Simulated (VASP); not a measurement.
# Nb2B5 (Fd-3m) in VASP: a series of runs

Nb2B5 is run at these levels: PBE; tasks: relaxation of cell and atoms, single point.

All numbers are computed with VASP 6.6.1; they aren't measurements. Logs are shortened: lines on timing, memory, paths and dates and some standing lists are left out, and cuts for length are marked.

## 1. The cell of the first run

Symmetry: Fd-3m, No. 227, cubic system. The conventional cell has a = 10.143 Å, b = 10.143 Å, c = 10.143 Å, α = 90.00°, β = 90.00°, γ = 90.00°. Within 3.3 Å of Nb (site symmetry -3m) lie 6 B at 2.53 Å. B (site symmetry -43m) has 4 B at 2.20 Å within 2.9 Å. Within 2.9 Å of B (site symmetry 3m) lie 1 B at 2.20 Å and 3 Nb at 2.53 Å.

The cell was generated, and may not be a known phase.

## 2. Relaxation of cell and atoms, PBE

Input file INCAR:

```
SYSTEM = Nb2B5
PREC = Accurate
ENCUT = 600
EDIFF = 1E-7
ISMEAR = 0
SIGMA = 0.1
LREAL = .FALSE.
LASPH = .TRUE.
NELM = 100
ALGO = Normal
ISIF = 3
LWAVE = .FALSE.
LCHARG = .FALSE.
GGA = PE
IBRION = 2
NSW = 90
EDIFFG = -0.04
```

Input file KPOINTS:

```
regular mesh
0
G
  4 4 4
  0 0 0
```

Input file POSCAR:

```
Nb2B5
1.0
    0.0000000000      5.0714618500      5.0714618500
    5.0714618500      0.0000000000      5.0714618500
    5.0714618500      5.0714618500      0.0000000000
Nb B
4 10
Direct
    0.1250000000      0.1250000000      0.1250000000
    0.6250000000      0.1250000000      0.1250000000
    0.1250000000      0.1250000000      0.6250000000
    0.1250000000      0.6250000000      0.1250000000
    0.7500000000      0.7500000000      0.7500000000
    0.5000000000      0.5000000000      0.5000000000
    0.8755000200      0.8755000200      0.8755000200
    0.8765000700      0.3744999800      0.3744999800
    0.8755000200      0.8755000200      0.3734999300
    0.3744999800      0.8765000700      0.3744999800
    0.3734999300      0.8755000200      0.8755000200
    0.3744999800      0.3744999800      0.3744999800
    0.8755000200      0.3734999300      0.8755000200
    0.3744999800      0.3744999800      0.8765000700
```

Potentials or basis: VASP PAW PBE potentials, release 64 (Nb_sv, B).

Launch:

```bash
$ cat potpaw_PBE.64/Nb_sv/POTCAR potpaw_PBE.64/B/POTCAR > POTCAR
$ mpirun -np 1 vasp_std > vasp.out
```

OUTCAR:

```text
SYSTEM = Nb2B5
   PREC = Accurate
   ENCUT = 600
   EDIFF = 1E-7
   ISMEAR = 0
   LREAL = .FALSE.
   LASPH = .TRUE.
   NELM = 100
   ISIF = 3
   GGA = PE
   IBRION = 2
   NSW = 90
   EDIFFG = -0.04

 ion  position               nearest neighbor table
   1  0.125  0.125  0.125-   8 2.53   9 2.53  10 2.53  11 2.53  13 2.53  14 2.53
   2  0.625  0.125  0.125-   9 2.53  10 2.53  13 2.53  14 2.53   7 2.53  12 2.53
   3  0.125  0.125  0.625-   8 2.53  10 2.53  11 2.53  13 2.53  12 2.53   7 2.53
   4  0.125  0.625  0.125-   8 2.53   9 2.53  11 2.53  14 2.53  12 2.53   7 2.53
   5  0.750  0.750  0.750-
   6  0.500  0.500  0.500-
   7  0.876  0.876  0.876-   2 2.53   3 2.53   4 2.53
   8  0.877  0.374  0.374-   3 2.53   4 2.53   1 2.53
   9  0.876  0.876  0.373-   2 2.53   4 2.53   1 2.53
  10  0.374  0.877  0.374-   2 2.53   3 2.53   1 2.53
  11  0.373  0.876  0.876-   3 2.53   4 2.53   1 2.53
  12  0.374  0.374  0.374-   2 2.53   3 2.53   4 2.53
  13  0.876  0.373  0.876-   2 2.53   3 2.53   1 2.53
  14  0.374  0.374  0.877-   2 2.53   4 2.53   1 2.53

  LATTYP: Found a face centered cubic cell.
 ALAT       =    10.1429237000

  Lattice vectors:

 A1 = (   0.0000000000,   5.0714618500,   5.0714618500)
 A2 = (   5.0714618500,   0.0000000000,   5.0714618500)
 A3 = (   5.0714618500,   5.0714618500,   0.0000000000)

Analysis of symmetry for initial positions (statically):
=====================================================================
 Subroutine PRICEL returns:
 Original cell was already a primitive cell.

 Routine SETGRP: Setting up the symmetry group for a
 face centered cubic supercell.

 Subroutine GETGRP returns: Found 48 space group operations
 (whereof 24 operations were pure point group operations)
 out of a pool of 48 trial point group operations.

The static configuration has the point symmetry T_d .
 The point group associated with its full space group is O_h .

Analysis of symmetry for dynamics (positions and initial velocities):
=====================================================================
 Subroutine PRICEL returns:
 Original cell was already a primitive cell.

 Routine SETGRP: Setting up the symmetry group for a
 face centered cubic supercell.

 Subroutine GETGRP returns: Found 48 space group operations
 (whereof 24 operations were pure point group operations)
 out of a pool of 48 trial point group operations.

The dynamic configuration has the point symmetry T_d .
 The point group associated with its full space group is O_h .

 Subroutine INISYM returns: Found 48 space group operations
 (whereof 24 operations are pure point group operations),
 and found     1 'primitive' translations

----------------------------------------------------------------------------------------

                                     Primitive cell

  volume of cell :     260.8732

  direct lattice vectors                    reciprocal lattice vectors
     0.000000000  5.071461850  5.071461850    -0.098590902  0.098590902  0.098590902
     5.071461850  0.000000000  5.071461850     0.098590902 -0.098590902  0.098590902
     5.071461850  5.071461850  0.000000000     0.098590902  0.098590902 -0.098590902

  length of vectors
     7.172130129  7.172130129  7.172130129     0.170764452  0.170764452  0.170764452

  position of ions in fractional coordinates (direct lattice)
     0.125000000  0.125000000  0.125000000
     0.625000000  0.125000000  0.125000000
     0.125000000  0.125000000  0.625000000
     0.125000000  0.625000000  0.125000000
     0.750000000  0.750000000  0.750000000
     0.500000000  0.500000000  0.500000000
     0.875500020  0.875500020  0.875500020
     0.876500070  0.374499980  0.374499980
     0.875500020  0.875500020  0.373499930
     0.374499980  0.876500070  0.374499980
     0.373499930  0.875500020  0.875500020
     0.374499980  0.374499980  0.374499980
     0.875500020  0.373499930  0.875500020
     0.374499980  0.374499980  0.876500070

  ion indices of the primitive-cell ions
   primitive index   ion index
                 1           1
                 2           2
                 3           3
                 4           4
                 5           5
                 6           6
                 7           7
                 8           8
                 9           9
                10          10
                11          11
                12          12
                13          13
                14          14

----------------------------------------------------------------------------------------

 KPOINTS: regular mesh

Automatic generation of k-mesh.
 Grid dimensions read from file:
 generate k-points for:    4    4    4

 Generating k-lattice:

  Cartesian coordinates                     Fractional coordinates (reciprocal lattice)
    -0.024647726  0.024647726  0.024647726     0.250000000  0.000000000  0.000000000
     0.024647726 -0.024647726  0.024647726     0.000000000  0.250000000  0.000000000
     0.024647726  0.024647726 -0.024647726     0.000000000  0.000000000  0.250000000

  Length of vectors
     0.042691113  0.042691113  0.042691113

  Shift w.r.t. Gamma in fractional coordinates (k-lattice)
     0.000000000  0.000000000  0.000000000

 Subroutine IBZKPT returns following result:
 ===========================================

 Found      8 irreducible k-points:

 Following reciprocal coordinates:
            Coordinates               Weight
  0.000000  0.000000  0.000000      1.000000
  0.250000  0.000000  0.000000      8.000000
  0.500000  0.000000  0.000000      4.000000
  0.250000  0.250000  0.000000      6.000000
  0.500000  0.250000  0.000000     24.000000
 -0.250000  0.250000  0.000000     12.000000
  0.500000  0.500000  0.000000      3.000000
 -0.250000  0.500000  0.250000      6.000000
   k-points           NKPTS =      8   k-points in BZ     NKDIM =      8   number of bands    NBANDS=     49
   number of dos      NEDOS =    301   number of ions     NIONS =     14
   total plane-waves  NPLWV = 216000
   dimension x,y,z NGX =    60 NGY =   60 NGZ =   60
   dimension x,y,z NGXF=   120 NGYF=  120 NGZF=  120
   ions per type =               4  10
   NGX,Y,Z   is equivalent  to a cutoff of  13.91, 13.91, 13.91 a.u.
   NGXF,Y,Z  is equivalent  to a cutoff of  27.82, 27.82, 27.82 a.u.
 SYSTEM =  Nb2B5
   PREC   = accura    normal or accurate (medium, high low for compatibility)
   ISTART =      0    job   : 0-new  1-cont  2-samecut
   ICHARG =      2    charge: 1-file 2-atom 10-const
   ISPIN  =      1    spin polarized calculation?
   LNONCOLLINEAR =      F non collinear calculations
   LSORBIT =      F    spin-orbit coupling
   LASPH  =      T    aspherical Exc in radial PAW
   ENCUT  =  600.0 eV  44.10 Ry    6.64 a.u.  14.32 14.32 14.32*2*pi/ulx,y,z
   NELM   =    100;   NELMIN=  2; NELMDL= -5     # of ELM steps
   EDIFF  = 0.1E-06   stopping-criterion for ELM
   LREAL  =      F    real-space projection
   EDIFFG = -.4E-01   stopping-criterion for IOM
   NSW    =     90    number of steps for IOM
   IBRION =      2    ionic relax: 0-MD 1-quasi-New 2-CG
   NFREE  =      1    steps in history (QN), initial steepest desc. (CG)
   ISIF   =      3    stress and relaxation
   ISYM   =      2    0-nonsym 1-usesym 2-fastsym
   POTIM  = 0.5000    time-step for ionic-motion
   TEBEG  =    0.0;   TEEND  =   0.0 temperature during run
   PSTRESS=    0.0 pullay stress
   NELECT =      82.0000    total number of electrons
   NUPDOWN=      -1.0000    fix difference up-down
   EMIN   =  10.00;   EMAX   =-10.00  energy-range for DOS
   EFERMI =   0.00;   METHOD = LEGACY
   ISMEAR =     0;   SIGMA  =   0.10  broadening in eV -4-tet -1-fermi 0-gaus
   EFERMI_NEDOS =   21; number of points for ismear=-14 and -15
   IALGO  =     38    algorithm
   IMIX   =      4    mixing-type and parameters
     AMIX     =   0.40;   BMIX     =  1.00
     AMIX_MAG =   1.60;   BMIX_MAG =  1.00
  volume/ion in A,a.u.               =      18.63       125.75
  Fermi-wavevector in a.u.,A,eV,Ry     =   1.113105  2.103464 16.857668  1.239004
  Thomas-Fermi vector in A             =   2.249687
   LORBIT       =      0    0 simple, 1 ext, 2 COOP (PROOUT), +10 PAW based schemes
   GGA     = PE    functional components
   LHFCALC =     F    Hartree Fock is set to
   AEXX    =    0.0000 exact exchange contribution
   IVDW    =     0    specifies the selected vdW correction
   LEPSILON=     F    determine dielectric tensor
   LRPA    =     F    only Hartree local field effects (RPA)
 conjugate gradient relaxation of ions
 non-spin polarized calculation
 Gauss-broadening in eV      SIGMA  =   0.10
  energy-cutoff  :      600.00
  volume of cell :      260.87
 maximum number of plane-waves:      8744
 NGX is ok and might be reduce to    60

--------------------------------------- Ionic step        1  -------------------------------------------

 number of electron      82.0000001 magnetization

 Free energy of the ion-electron system (eV)
  ---------------------------------------------------
  ext. energy  EPLUGINS =         0.00000000
  ---------------------------------------------------
  free energy    TOTEN  =       -84.08280445 eV

  energy without entropy =      -84.02941787  energy(sigma->0) =      -84.05611116

 E-fermi :   2.7345     XC(G=0):  -9.4529

 val. band max:        2.7063171072   @ k =  -0.2500   0.5000   0.2500
 cond. band min:       2.7584161839   @ k =   0.0000   0.0000   0.0000
 fundamental gap:      0.0520990767
 Fermi energy:         2.7345364104

 k-point     1 :       0.0000    0.0000    0.0000
  band No.  band energies     occupation
      1     -52.2966      2.00000
      2     -52.2848      2.00000
      3     -52.2848      2.00000
      4     -52.2848      2.00000
      5     -28.4491      2.00000
      6     -28.3328      2.00000
[... 786 lines left out ...]
  energy  without entropy=      -96.7488609413  energy(sigma->0) =      -96.76483558

--------------------------------------- Ionic step        9  -------------------------------------------

 number of electron      82.0000002 magnetization

 Free energy of the ion-electron system (eV)
  ---------------------------------------------------
  ext. energy  EPLUGINS =         0.00000000
  ---------------------------------------------------
  free energy    TOTEN  =       -96.78514012 eV

  energy without entropy =      -96.75144141  energy(sigma->0) =      -96.76829077

 E-fermi :   6.5744     XC(G=0): -11.3323

 val. band max:        6.5020368316   @ k =   0.5000   0.5000   0.0000
 cond. band min:       6.6087915060   @ k =   0.5000   0.5000   0.0000
 fundamental gap:      0.1067546744
 Fermi energy:         6.5743583001

 k-point     1 :       0.0000    0.0000    0.0000
  band No.  band energies     occupation
      1     -47.8671      2.00000
      2     -47.7830      2.00000
      3     -47.7830      2.00000
      4     -47.7830      2.00000
      5     -24.4331      2.00000
      6     -24.1285      2.00000
[... 446 lines left out ...]
  FREE ENERGIE OF THE ION-ELECTRON SYSTEM (eV)
  ---------------------------------------------------
  free  energy   TOTEN  =       -96.7851401209 eV

  energy  without entropy=      -96.7514414095  energy(sigma->0) =      -96.76829077

 reached required accuracy - stopping structural energy minimisation
```

It took 15 min on 1 thread of Intel Xeon 6975P-C (Granite Rapids), shared host; peak memory 0.61 GiB.

What came out:

- Free energy: -96.7851 eV
- Relaxed volume: 12.09 Å³/atom
- Relaxed cell: a = 6.209 Å, b = 6.209 Å, c = 6.209 Å, α = 60.00°, β = 60.00°, γ = 60.00°
- Space group after relaxing (to 0.1 Å): Fd-3m (No. 227)
- Energy gained by relaxing: 907.3 meV/atom
- Ionic steps: 9
- Pressure after relaxing: 0.1 GPa
- Largest force after relaxing: 0.005 eV/Å
- Band gap on the k mesh: zero (bands 41 and 42 overlap by 0.50 eV)

Forces in eV/Å, atoms in the order of the input:
```
Nb   0.000  0.000  0.000
Nb   0.000  0.000  0.000
Nb   0.000  0.000  0.000
Nb   0.000  0.000  0.000
B    0.000  0.000  0.000
B    0.000  0.000  0.000
B    0.003  0.003  0.003
B   -0.003  0.003  0.003
B   -0.003 -0.003  0.003
B    0.003 -0.003  0.003
B    0.003 -0.003 -0.003
B   -0.003 -0.003 -0.003
B   -0.003  0.003 -0.003
B    0.003  0.003 -0.003
```

Step by step:
| step | energy change (eV) | largest force (eV/Å) | pressure (GPa) | volume (Å³) |
| --- | --- | --- | --- | --- |
| 1 | 0.0000 | 0.2229 | -27.50 | 260.87 |
| 2 | -8.4947 | 3.8056 | 23.58 | 157.80 |
| 3 | -9.8069 | 2.6892 | 0.48 | 177.87 |
| 4 | -11.8774 | 1.6098 | 3.77 | 168.33 |
| 5 | -12.4211 | 0.3791 | 9.82 | 160.68 |
| 6 | -12.4520 | 0.5284 | -6.90 | 177.20 |
| 7 | -12.6980 | 0.1211 | 0.40 | 168.86 |
| 8 | -12.6980 | 0.1123 | 0.57 | 168.69 |
| 9 | -12.7023 | 0.0051 | 0.08 | 169.22 |

Final structure:
```
Nb B
1.0
     0.00000    4.39013    4.39013
     4.39013    0.00000    4.39013
     4.39013    4.39013    0.00000
Nb B
4 10
Cartesian
  1.0975 1.0975 1.0975
  1.0975 3.2926 3.2926
  3.2926 3.2926 1.0975
  3.2926 1.0975 3.2926
  6.5852 6.5852 6.5852
  4.3901 4.3901 4.3901
  7.5403 7.5403 7.5403
  3.4350 5.3452 5.3452
  5.6301 5.6301 7.5403
  5.3452 3.4350 5.3452
  7.5403 5.6301 5.6301
  3.4350 3.4350 3.4350
  5.6301 7.5403 5.6301
  5.3452 5.3452 3.4350
```

Caveat: the volume moved by over 15 % at a fixed basis, so the end points are rough.

## 3. Single point, PBE, collinear spin

This run uses another cell than the first one, of 12.11 Å³/atom.

Input file INCAR:

```
SYSTEM = Nb2B5
PREC = Accurate
ENCUT = 520
EDIFF = 1E-6
ISMEAR = 0
SIGMA = 0.1
LREAL = .False.
LASPH = .True.
NELM = 150
ALGO = Normal
ISIF = 2
LWAVE = .False.
LCHARG = .True.
ISPIN = 2
MAGMOM = 1 1 1 1 0 0 0 0 0 0 0 0 0 0
LORBIT = 11
LMAXMIX = 4
GGA = PE
LELF = .True.
LVHAR = .True.
NBANDS = 58
```

Input file KPOINTS:

```
regular mesh
0
Gamma
  4 4 4
  0 0 0
```

Input file POSCAR:

```
Nb2B5
1.0
    0.0000000000      4.3931127996      4.3931127996
    4.3931127996      0.0000000000      4.3931127996
    4.3931127996      4.3931127996      0.0000000000
Nb B
4 10
Direct
    0.6250000000      0.6250000000      0.6250000000
    0.1250000000      0.6250000000      0.6250000000
    0.6250000000      0.6250000000      0.1250000000
    0.6250000000      0.1250000000      0.6250000000
    0.2500000000      0.2500000000      0.2500000000
    0.0000000000      0.0000000000      0.0000000000
    0.3587286198      0.3587286198      0.3587286198
    0.3261858595      0.8912713802      0.8912713802
    0.3587286198      0.3587286198      0.9238141405
    0.8912713802      0.3261858595      0.8912713802
    0.9238141405      0.3587286198      0.3587286198
    0.8912713802      0.8912713802      0.8912713802
    0.3587286198      0.9238141405      0.3587286198
    0.8912713802      0.8912713802      0.3261858595
```

Potentials or basis: VASP PAW PBE potentials, release 64 (Nb_sv, B).

Launch:

```bash
$ cat potpaw_PBE.64/Nb_sv/POTCAR potpaw_PBE.64/B/POTCAR > POTCAR
$ mpirun -np 1 vasp_std > vasp.out
```

Run time: 1.9 min. Hardware: 1 thread of Intel Xeon 6975P-C (Granite Rapids), shared host; peak memory 0.44 GiB.

Results (log left out):

- Free energy: -96.7584 eV
- Pressure: -0.3 GPa
- Largest force: 0.018 eV/Å
- Band gap on the k mesh: zero (filled and empty bands overlap)
- Net moment: 0.00 μB per cell
- Valence electrons inside the program's atomic spheres: Nb 10.69; B 2.15, 1.75 (each value once)

Forces on the atoms (eV/Å):
```
Nb   0.000  0.000  0.000
Nb   0.000  0.000  0.000
Nb   0.000  0.000  0.000
Nb   0.000  0.000  0.000
B    0.000  0.000  0.000
B    0.000  0.000  0.000
B    0.011  0.011  0.011
B   -0.011  0.011  0.011
B   -0.011 -0.011  0.011
B    0.011 -0.011  0.011
B    0.011 -0.011 -0.011
B   -0.011 -0.011 -0.011
B   -0.011  0.011 -0.011
B    0.011  0.011 -0.011
```

Levels at points of the mesh, in eV from the Fermi level:
Spin up:
```
           k point  band 37  band 38  band 39  band 40  band 41  band 42  band 43  band 44  band 45  band 46
(0.00, 0.00, 0.00)    -0.83    -0.70    -0.70    -0.70    -0.26    -0.26    -0.26     0.29     0.29     1.21
(0.50, 0.00, 0.00)    -0.87    -0.71    -0.71    -0.63    -0.38     0.10     0.52     0.52     0.86     0.86
(0.50, 0.50, 0.00)    -0.51    -0.51    -0.44    -0.44    -0.07    -0.07     0.04     0.04     0.40     0.40
```
Spin down:
| k point | band 38 | band 39 | band 40 | band 41 | band 42 | band 43 | band 44 | band 45 |
| --- | --- | --- | --- | --- | --- | --- | --- | --- |
| (0.00, 0.00, 0.00) | -0.70 | -0.70 | -0.70 | -0.26 | -0.26 | -0.26 | 0.29 | 0.29 |
| (0.50, 0.00, 0.00) | -0.71 | -0.71 | -0.63 | -0.38 | 0.10 | 0.52 | 0.52 | 0.86 |
| (0.50, 0.50, 0.00) | -0.51 | -0.44 | -0.44 | -0.07 | -0.07 | 0.04 | 0.04 | 0.40 |

The gap in the log of VASP goes by the Fermi energy; the results here count the filled bands.